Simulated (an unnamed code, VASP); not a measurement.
Ba: VASP beside the unnamed code

```
CELL_PARAMETERS angstrom
0.00000 3.06619 3.06619
3.06619 0.00000 3.06619
3.06619 3.06619 0.00000
ATOMIC_POSITIONS crystal
Ba 0.00000 0.00000 0.00000
```

Alike in both runs: task single point; functional PBE; k mesh 6 × 6 × 6; occupations gaussian, width 0.1 eV; no spin polarisation.

```csv
,VASP,unnamed code
version,VASP 6.6.1,unnamed code
potentials or method,"VASP PAW PBE potentials, release 64 (Ba_sv)","scalar-relativistic, plane waves, PAW"
plane-wave cutoff (eV),500,420
valence electrons in the cell,10,10
```

```csv
,VASP,unnamed code,unnamed code less VASP
gap on the k mesh at the Fermi level (eV),none,none,-
pressure (GPa),0.9,0.8,-0.08
```

A gap of «none» marks a metal or a gap that the smearing closes.

Neither program's run includes spin-orbit coupling.

Cost of the runs:

|  | VASP | unnamed code |
| --- | --- | --- |
| wall time | not given | 2.8 s |
| run on | 1 core | 1 thread |
| processor | Intel Xeon Platinum 8259CL (Skylake/Cascade Lake) | not recorded |
| launch command | `mpirun -np 1 vasp_std > vasp.out` | `dft run input.yaml --threads 1 --pin off --max-ram 1331MiB --backend cpu --events-out ev --progress --plain --runs-dir out` |

Each time is that of a single run on a shared host, so it is rough. A time includes anything else that the run computed. The unnamed code was a development build.
